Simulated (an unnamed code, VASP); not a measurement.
# C: VASP beside the unnamed code

The input POSCAR:

```
C
1.0
    2.4559134450      0.0000000000      0.0000000000
   -1.2279567225      2.1268834329      0.0000000000
    0.0000000000      0.0000000000      7.0106290262
C
4
Direct
    1.0000000000      1.0000000000      0.2500000000
    0.0000000000      0.0000000000      0.7500000000
    0.3333333333      0.6666666667      0.2500000000
    0.6666666667      0.3333333333      0.7500000000
```

INCAR.step1

```
SYSTEM = C
PREC = Accurate ; ENCUT = 520
ISMEAR = 1 ; SIGMA = 0.6
LREAL = .FALSE. ; LASPH = .TRUE.
NELM = 100 ; NBANDS = 16
GGA = PE ; ALGO = Normal
EDIFF = 1E-4 ; LWAVE = .TRUE.
LCHARG = .FALSE.
```

INCAR.step2

```
SYSTEM = C
PREC = Accurate ; ENCUT = 520
EDIFF = 1E-6 ; ISMEAR = 1
SIGMA = 0.6 ; LREAL = .FALSE.
LASPH = .TRUE. ; NELM = 100
ALGO = Normal ; ISIF = 2
LWAVE = .FALSE. ; LCHARG = .FALSE.
METAGGA = R2SCAN ; LMIXTAU = .TRUE.
NBANDS = 16 ; ISTART = 1
```

File KPOINTS:

```
Automatic mesh
0
G
  15 15 5
  0 0 0
```

Input for the unnamed code:

```yaml
crystal:
  lattice:
    - [2.455913445, 0.0, 0.0]
    - [-1.2279567225, 2.1268834329, 0.0]
    - [0.0, 0.0, 7.0106290262]
  atoms:
    - { symbol: C, position: [1.0, 1.0, 0.25] }
    - { symbol: C, position: [0.0, 0.0, 0.75] }
    - { symbol: C, position: [0.3333333333, 0.6666666667, 0.25] }
    - { symbol: C, position: [0.6666666667, 0.3333333333, 0.75] }
hamiltonian:
  xc: r2scan
  pseudopotentials:
    kind: paw
    paw:
      C: "pseudopotentials/C.paw"
basis:
  ecutwfc: 500
  fft_grid_basis: typed
kpoints:
  mp_grid: { grid: [15, 15, 5], shift: [0, 0, 0] }
magnetization:
  spin_polarized: false
scf:
  occupations: { method: methfessel_paxton, width: 0.6 }
  lower_state_search: "off"
output:
  stress: true
```

Alike in both runs: task single point; functional r2SCAN; k mesh 15 × 15 × 5; occupations methfessel-paxton of order 1, width 0.6 eV; no spin polarisation.

```csv
,VASP,unnamed code
version,VASP 6.6.1,unnamed code
potentials or method,"VASP PAW PBE potentials, release 64 (C)","plane waves (500 eV) with PAW, scalar-relativistic"
plane-wave cutoff (eV),520,500
valence electrons in the cell,16,16
```

VASP gave:

- pressure (GPa): 0.7
- traceless stress, the component that is largest in VASP (GPa): -0.63

Question: Which values does the unnamed code return?

Answer: Pressure (GPa): 0.0; traceless stress, the component that is largest in VASP (GPa): 0.12.

VASP's potentials were made for PBE, not for r2SCAN.

How long it took:

- unnamed code: 2.1 s of wall time on 2 threads of an Intel Xeon Platinum 8375C (Ice Lake), started by `dft run input.yaml --threads 2 --pin off --max-ram 5120MiB --backend cpu --events-out ev --progress --plain --runs-dir out`.

Each run was timed once on a host shared with other jobs, which can slow it. A time includes anything else that the run computed. The unnamed code was a development build.
